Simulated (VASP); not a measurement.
# Zr2TaGe2 (P1) in VASP: single point with PBE

Aim: the single point of Zr2TaGe2 with PBE.

Program: VASP 6.6.1. These are calculated values, not measurements. Logs are shortened: lines on timing, memory, paths and dates and some standing lists are left out, and cuts for length are marked.

### Step 1. The cell of the first run

The typed cell holds 10 atoms: a = 5.050 Å, b = 5.170 Å, c = 10.273 Å, α = 89.87°, β = 89.97°, γ = 81.59°.

### Step 2. Single point, PBE

File INCAR:

```
ALGO = Normal ; EDIFF = 1E-6
ENCUT = 500 ; GGA = PE
GGA_COMPAT = F ; ISIF = 2
ISMEAR = 0 ; LASPH = T
LCHARG = T ; LELF = T
LREAL = F ; LVHAR = T
LWAVE = F ; NBANDS = 74
NELM = 120 ; PREC = Accurate
SIGMA = 0.1
```

File KPOINTS:

```
k-points
0
Gamma
  4 4 2
```

File POSCAR:

```
Zr2TaGe2
1.0
    5.0500040336      0.0000000000      0.0000000000
    0.7561672594      5.1140778572      0.0000000000
    0.0056392821      0.0219067894     10.2729256520
Zr Ta Ge
4 2 4
Direct
    0.9593404088      0.0072119495      0.7566465827
    0.0902494665      0.9821311869      0.2477282383
    0.0130847639      0.5035875634      0.9954928002
    0.0530980498      0.4959264968      0.5022624618
    0.2840860053      0.4650625737      0.7531682878
    0.7740459318      0.5174968113      0.2485436640
    0.7752093169      0.5373831174      0.7433500804
    0.2848622922      0.4544451679      0.2417017677
    0.8402046306      0.0245583782      0.0139772759
    0.9258191343      0.0121967549      0.4971288413
```

Potentials or basis: VASP PAW PBE potentials, release 64 (Zr_sv, Ta_pv, Ge_d).

Launch:

```bash
cat potpaw_PBE.64/Zr_sv/POTCAR potpaw_PBE.64/Ta_pv/POTCAR potpaw_PBE.64/Ge_d/POTCAR > POTCAR
mpirun -np 1 vasp_std > vasp.out
```

OUTCAR:

```text
EDIFF = 1E-6
   ENCUT = 500
   GGA = PE
   ISIF = 2
   ISMEAR = 0
   LASPH = T
   LREAL = F
   NELM = 120
   PREC = Accurate

 ion  position               nearest neighbor table
   1  0.959  0.007  0.757-  10 2.67   9 2.71   7 2.73   7 2.77   5 3.03   5 3.07   3 3.56   3 3.59
                             4 3.70   4 3.71
   2  0.090  0.982  0.248-  10 2.69   9 2.71   8 2.76   8 2.76   6 2.99   6 3.07   3 3.65   4 3.65
                             3 3.71   4 3.72
   3  0.013  0.504  0.995-   9 2.71   9 2.75   5 2.83   7 2.85   6 2.86   8 2.87   1 3.56   1 3.59
                             2 3.65   2 3.71
   4  0.053  0.496  0.502-  10 2.65  10 2.67   5 2.82   7 2.84   8 2.92   6 2.96   2 3.65   1 3.70
                             1 3.71   2 3.72
   5  0.284  0.465  0.753-   7 2.54   7 2.56   4 2.82   3 2.83   1 3.03   1 3.07
   6  0.774  0.517  0.249-   8 2.54   8 2.55   3 2.86   4 2.96   2 2.99   2 3.07
   7  0.775  0.537  0.743-   5 2.54   5 2.56   1 2.73   1 2.77   4 2.84   3 2.85
   8  0.285  0.454  0.242-   6 2.54   6 2.55   2 2.76   2 2.76   3 2.87   4 2.92
   9  0.840  0.025  0.014-   2 2.71   1 2.71   3 2.71   3 2.75
  10  0.926  0.012  0.497-   4 2.65   1 2.67   4 2.67   2 2.69

  LATTYP: Found a triclinic cell.
 ALAT       =     7.7372745468
 B/A-ratio  =     0.6526851287
 C/A-ratio  =     1.3277221191
 COS(alpha) =     0.0005489447
 COS(beta)  =     0.0018214295
 COS(gamma) =     0.7504155705

  Lattice vectors:

 A1 = (  -5.8061712930,  -5.1140778572,   0.0000000000)
 A2 = (  -5.0500040336,   0.0000000000,   0.0000000000)
 A3 = (  -0.0056392821,  -0.0219067894, -10.2729256520)

Analysis of symmetry for initial positions (statically):
=====================================================================
 Subroutine PRICEL returns:
 Original cell was already a primitive cell.

 Routine SETGRP: Setting up the symmetry group for a
 triclinic supercell.

 Subroutine GETGRP returns: Found  1 space group operations
 (whereof  1 operations were pure point group operations)
 out of a pool of  2 trial point group operations.

The static configuration has the point symmetry C_1 .

Analysis of symmetry for dynamics (positions and initial velocities):
=====================================================================
 Subroutine PRICEL returns:
 Original cell was already a primitive cell.

 Routine SETGRP: Setting up the symmetry group for a
 triclinic supercell.

 Subroutine GETGRP returns: Found  1 space group operations
 (whereof  1 operations were pure point group operations)
 out of a pool of  2 trial point group operations.

The dynamic configuration has the point symmetry C_1 .

 Subroutine INISYM returns: Found  1 space group operations
 (whereof  1 operations are pure point group operations),
 and found     1 'primitive' translations

----------------------------------------------------------------------------------------

                                     Primitive cell

  volume of cell :     265.3097

  direct lattice vectors                    reciprocal lattice vectors
     5.050004034  0.000000000  0.000000000     0.198019644 -0.029279173 -0.000046265
     0.756167259  5.114077857  0.000000000     0.000000000  0.195538673 -0.000416982
     0.005639282  0.021906789 10.272925652     0.000000000  0.000000000  0.097343253

  length of vectors
     5.050004034  5.169679028 10.272950558     0.200172554  0.195539118  0.097343253

  position of ions in fractional coordinates (direct lattice)
     0.959340409  0.007211949  0.756646583
     0.090249466  0.982131187  0.247728238
     0.013084764  0.503587563  0.995492800
     0.053098050  0.495926497  0.502262462
     0.284086005  0.465062574  0.753168288
     0.774045932  0.517496811  0.248543664
     0.775209317  0.537383117  0.743350080
     0.284862292  0.454445168  0.241701768
     0.840204631  0.024558378  0.013977276
     0.925819134  0.012196755  0.497128841

  ion indices of the primitive-cell ions
   primitive index   ion index
                 1           1
                 2           2
                 3           3
                 4           4
                 5           5
                 6           6
                 7           7
                 8           8
                 9           9
                10          10

----------------------------------------------------------------------------------------

 KPOINTS: k-points

Automatic generation of k-mesh.
 Grid dimensions read from file:
 generate k-points for:    4    4    2

 Generating k-lattice:

  Cartesian coordinates                     Fractional coordinates (reciprocal lattice)
     0.049504911 -0.007319793 -0.000011566     0.250000000 -0.000000000  0.000000000
     0.000000000  0.048884668 -0.000104245     0.000000000  0.250000000 -0.000000000
     0.000000000  0.000000000  0.048671626     0.000000000  0.000000000  0.500000000

  Length of vectors
     0.050043139  0.048884780  0.048671626

  Shift w.r.t. Gamma in fractional coordinates (k-lattice)
     0.000000000  0.000000000  0.000000000

 Subroutine IBZKPT returns following result:
 ===========================================

 Found     20 irreducible k-points:

 Following reciprocal coordinates:
            Coordinates               Weight
  0.000000  0.000000  0.000000      1.000000
  0.250000  0.000000  0.000000      2.000000
  0.500000  0.000000  0.000000      1.000000
  0.000000  0.250000  0.000000      2.000000
  0.250000  0.250000  0.000000      2.000000
  0.500000  0.250000 -0.000000      2.000000
[... 12 lines left out ...]
  0.250000  0.500000  0.500000      2.000000
  0.500000  0.500000  0.500000      1.000000
   k-points           NKPTS =     20   k-points in BZ     NKDIM =     20   number of bands    NBANDS=     74
   number of dos      NEDOS =    301   number of ions     NIONS =     10
   total plane-waves  NPLWV = 128000
   dimension x,y,z NGX =    40 NGY =   40 NGZ =   80
   dimension x,y,z NGXF=    80 NGYF=   80 NGZF=  160
   ions per type =               4   2   4
   NGX,Y,Z   is equivalent  to a cutoff of  13.17, 12.86, 12.95 a.u.
   NGXF,Y,Z  is equivalent  to a cutoff of  26.34, 25.73, 25.89 a.u.
 SYSTEM =  unknown system
   PREC   = accura    normal or accurate (medium, high low for compatibility)
   ISTART =      0    job   : 0-new  1-cont  2-samecut
   ICHARG =      2    charge: 1-file 2-atom 10-const
   ISPIN  =      1    spin polarized calculation?
   LNONCOLLINEAR =      F non collinear calculations
   LSORBIT =      F    spin-orbit coupling
   LASPH  =      T    aspherical Exc in radial PAW
   ENCUT  =  500.0 eV  36.75 Ry    6.06 a.u.   9.21  9.43 18.73*2*pi/ulx,y,z
   NELM   =    120;   NELMIN=  2; NELMDL= -5     # of ELM steps
   EDIFF  = 0.1E-05   stopping-criterion for ELM
   LREAL  =      F    real-space projection
   EDIFFG = 0.1E-04   stopping-criterion for IOM
   NSW    =      0    number of steps for IOM
   IBRION =     -1    ionic relax: 0-MD 1-quasi-New 2-CG
   NFREE  =      0    steps in history (QN), initial steepest desc. (CG)
   ISIF   =      2    stress and relaxation
   ISYM   =      2    0-nonsym 1-usesym 2-fastsym
   POTIM  = 0.5000    time-step for ionic-motion
   TEBEG  =    0.0;   TEEND  =   0.0 temperature during run
   PSTRESS=    0.0 pullay stress
   NELECT =     126.0000    total number of electrons
   NUPDOWN=      -1.0000    fix difference up-down
   EMIN   =  10.00;   EMAX   =-10.00  energy-range for DOS
   EFERMI =   0.00;   METHOD = LEGACY
   ISMEAR =     0;   SIGMA  =   0.10  broadening in eV -4-tet -1-fermi 0-gaus
   EFERMI_NEDOS =   21; number of points for ismear=-14 and -15
   IALGO  =     38    algorithm
   IMIX   =      4    mixing-type and parameters
     AMIX     =   0.40;   BMIX     =  1.00
     AMIX_MAG =   1.60;   BMIX_MAG =  1.00
  volume/ion in A,a.u.               =      26.53       179.04
  Fermi-wavevector in a.u.,A,eV,Ry     =   1.277264  2.413679 22.196584  1.631403
  Thomas-Fermi vector in A             =   2.409873
   LORBIT       =      0    0 simple, 1 ext, 2 COOP (PROOUT), +10 PAW based schemes
   GGA     = PE    functional components
   LHFCALC =     F    Hartree Fock is set to
   AEXX    =    0.0000 exact exchange contribution
   IVDW    =     0    specifies the selected vdW correction
   LEPSILON=     F    determine dielectric tensor
   LRPA    =     F    only Hartree local field effects (RPA)
 non-spin polarized calculation
 Gauss-broadening in eV      SIGMA  =   0.10
  energy-cutoff  :      500.00
  volume of cell :      265.31
 maximum number of plane-waves:      6752
 NGX is ok and might be reduce to    40

 number of electron     125.9999986 magnetization

 Free energy of the ion-electron system (eV)
  ---------------------------------------------------
  ext. energy  EPLUGINS =         0.00000000
  ---------------------------------------------------
  free energy    TOTEN  =       -72.10036836 eV

  energy without entropy =      -72.05212397  energy(sigma->0) =      -72.07624617

 E-fermi :   4.8007     XC(G=0):  -9.8376

 val. band max:        4.7962352377   @ k =   0.5000   0.0000   0.5000
 cond. band min:       4.8137599500   @ k =   0.0000   0.0000   0.0000
 fundamental gap:      0.0175247123
 Fermi energy:         4.8007359005

 k-point     1 :       0.0000    0.0000    0.0000
  band No.  band energies     occupation
      1     -44.1688      2.00000
      2     -44.0907      2.00000
      3     -44.0441      2.00000
      4     -43.9945      2.00000
      5     -29.8758      2.00000
      6     -29.8384      2.00000
[... 66 lines left out ...]
     73       6.7747      0.00000
     74       6.9390      0.00000

 k-point     2 :       0.2500    0.0000    0.0000
  band No.  band energies     occupation
      1     -44.1688      2.00000
      2     -44.0907      2.00000
      3     -44.0441      2.00000
      4     -43.9945      2.00000
      5     -29.8760      2.00000
      6     -29.8438      2.00000
[... 66 lines left out ...]
     73       6.6645      0.00000
     74       6.9279      0.00000

 k-point     3 :       0.5000    0.0000    0.0000
  band No.  band energies     occupation
      1     -44.1687      2.00000
      2     -44.0907      2.00000
      3     -44.0441      2.00000
      4     -43.9945      2.00000
      5     -29.8763      2.00000
      6     -29.8492      2.00000
[... 1298 lines left out ...]
     73       6.9277      0.00000
     74       7.0185      0.00000

 k-point    20 :       0.5000    0.5000    0.5000
  band No.  band energies     occupation
      1     -44.1684      2.00000
      2     -44.0905      2.00000
      3     -44.0433      2.00000
      4     -43.9954      2.00000
      5     -29.8761      2.00000
      6     -29.8513      2.00000
[... 66 lines left out ...]
     73       6.8321      0.00000
     74       7.0891      0.00000

------------------------ aborting loop because EDIFF is reached ----------------------------------------

  FORCE on cell =-STRESS in cart. coord.  units (eV):
  Direction    XX          YY          ZZ          XY          YZ          ZX
  --------------------------------------------------------------------------------------
  -------------------------------------------------------------------------------------
  Total       -0.1555357     -2.6397021     -2.0367204      0.2708916      0.0067640     -0.1060494
  in kB       -0.9392637    -15.9408801    -12.2995377      1.6358855      0.0408471     -0.6404209
  external PRESSURE =      -9.7265605 kB  Pullay stress =       0.0000000 kB

 VOLUME and BASIS-vectors are now :
 -----------------------------------------------------------------------------
  energy-cutoff  :      500.00
  volume of cell :      265.31
      direct lattice vectors                 reciprocal lattice vectors
     5.050004034  0.000000000  0.000000000     0.198019644 -0.029279173 -0.000046265
     0.756167259  5.114077857  0.000000000     0.000000000  0.195538673 -0.000416982
     0.005639282  0.021906789 10.272925652     0.000000000  0.000000000  0.097343253

 POSITION                                       TOTAL-FORCE (eV/Angst)
 -----------------------------------------------------------------------------------
      4.85439      0.05346      7.77297         0.028061     -0.113060     -0.039447
      1.19981      5.02812      2.54489         0.027105     -0.045160      0.100294
      0.45249      2.59719     10.22662         0.044813     -0.097348     -0.128069
      0.64598      2.54721      5.15970         0.089875     -0.045363     -0.194133
      1.79055      2.39487      7.73724        -0.048262     -0.054012      0.275104
      4.30165      2.65196      2.55327         0.116785      0.004594      0.094098
      4.32535      2.76450      7.63638        -0.015024      0.138249     -0.078351
      1.78356      2.32936      2.48298         0.141775     -0.056315      0.059132
      4.26169      0.12590      0.14359        -0.159921      0.169897      0.510949
      4.68742      0.07327      5.10697        -0.225205      0.098517     -0.599576
 -----------------------------------------------------------------------------------
    total drift:                                0.000278     -0.000636      0.001017

  FREE ENERGIE OF THE ION-ELECTRON SYSTEM (eV)
  ---------------------------------------------------
  free  energy   TOTEN  =       -72.1003683630 eV

  energy  without entropy=      -72.0521239748  energy(sigma->0) =      -72.07624617
```

Wall time 9.9 min (1 thread of Oxide Virtual Turin-like, shared host); peak memory 0.5 GiB.

Results:

```
Free energy            : -72.1004 eV
Pressure               : -1.0 GPa
Largest force          : 0.648 eV/Å
Band gap on the k mesh : zero (bands 63 and 64 overlap by 0.54 eV)
```

Forces in eV/Å, atoms in the order of the input:
```
Zr   0.028 -0.113 -0.039
Zr   0.027 -0.045  0.100
Zr   0.045 -0.097 -0.128
Zr   0.090 -0.045 -0.194
Ta  -0.048 -0.054  0.275
Ta   0.117  0.005  0.094
Ge  -0.015  0.138 -0.078
Ge   0.142 -0.056  0.059
Ge  -0.160  0.170  0.511
Ge  -0.225  0.099 -0.600
```

Stress tensor (GPa, compression positive):
```
-0.09  0.16 -0.06
 0.16 -1.59  0.00
-0.06  0.00 -1.23
```

Levels at points of the mesh, in eV from the Fermi level:
```tsv
k point	band 59	band 60	band 61	band 62	band 63	band 64	band 65	band 66	band 67	band 68
(0.00, 0.00, 0.00)	-1.12	-0.89	-0.79	-0.55	0.01	0.04	0.21	0.37	0.54	0.71
(0.50, 0.00, 0.00)	-1.15	-0.74	-0.58	-0.18	-0.03	0.10	0.46	0.69	0.83	1.20
(0.00, 0.50, 0.00)	-0.95	-0.88	-0.75	-0.59	-0.32	-0.16	0.20	0.42	0.53	0.58
(0.50, 0.50, 0.00)	-1.26	-0.69	-0.30	-0.12	-0.05	0.16	0.56	0.78	1.27	1.32
(0.00, 0.00, 0.50)	-0.93	-0.77	-0.63	-0.56	-0.33	-0.22	0.04	0.12	0.39	0.68
(0.50, 0.00, 0.50)	-1.10	-0.76	-0.57	-0.24	0.00	0.08	0.28	0.47	0.97	1.05
(0.00, 0.50, 0.50)	-1.04	-0.93	-0.78	-0.45	-0.38	-0.25	0.06	0.10	0.77	1.05
(0.50, 0.50, 0.50)	-1.06	-0.93	-0.39	-0.30	0.05	0.50	0.56	0.77	1.31	1.37
```

Caveat: spin-orbit coupling is left out, which moves the levels of the heavy elements.
